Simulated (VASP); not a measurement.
A run of VASP 6.6.1 is set up as follows.

INCAR

```
PREC = Accurate
ENCUT = 500
EDIFF = 1E-7
ISMEAR = 0
SIGMA = 0.2
LREAL = False
LASPH = True
NELM = 200
ALGO = Normal
ISIF = 3
LWAVE = False
LCHARG = False
GGA = PE
IBRION = 2
NSW = 36
EDIFFG = -0.08
GGA_COMPAT = False
NELMIN = 4
LMAXMIX = 6
```

File KPOINTS:

```
regular mesh
0
Gamma
  6 6 6
```

Contents of POSCAR:

```
NdMo
1.0
    0.0000000000      2.6586345100      2.6586345100
    2.6586345100      0.0000000000      2.6586345100
    2.6586345100      2.6586345100      0.0000000000
Nd Mo
1 1
Direct
    0.5000000000      0.5000000000      0.5000000000
    0.0000000000      0.0000000000      0.0000000000
```

Potentials or basis: VASP PAW PBE potentials, release 64 (Nd_3, Mo_sv), 4f in core.

Command:

```bash
$ cat potpaw_PBE.64/Nd_3/POTCAR potpaw_PBE.64/Mo_sv/POTCAR > POTCAR
$ mpirun -np 1 vasp_std > vasp.out
```

(1) Estimate the relaxed volume.

(2) What does it give for the relaxed cell?

Answers

(1) 25.63 Å³/atom.

(2) a = 4.169 Å, b = 4.169 Å, c = 4.169 Å, α = 60.00°, β = 60.00°, γ = 60.00°.

Caveat: the volume moved by over 15 % at a fixed basis, so the end points are rough.

Cost: the PBE cell relaxation behind this (2 atoms in its input) needed 28 s of wall time on one MPI rank of Intel Xeon Platinum 8488C (Sapphire Rapids). The host was shared with other jobs, which can slow a run.
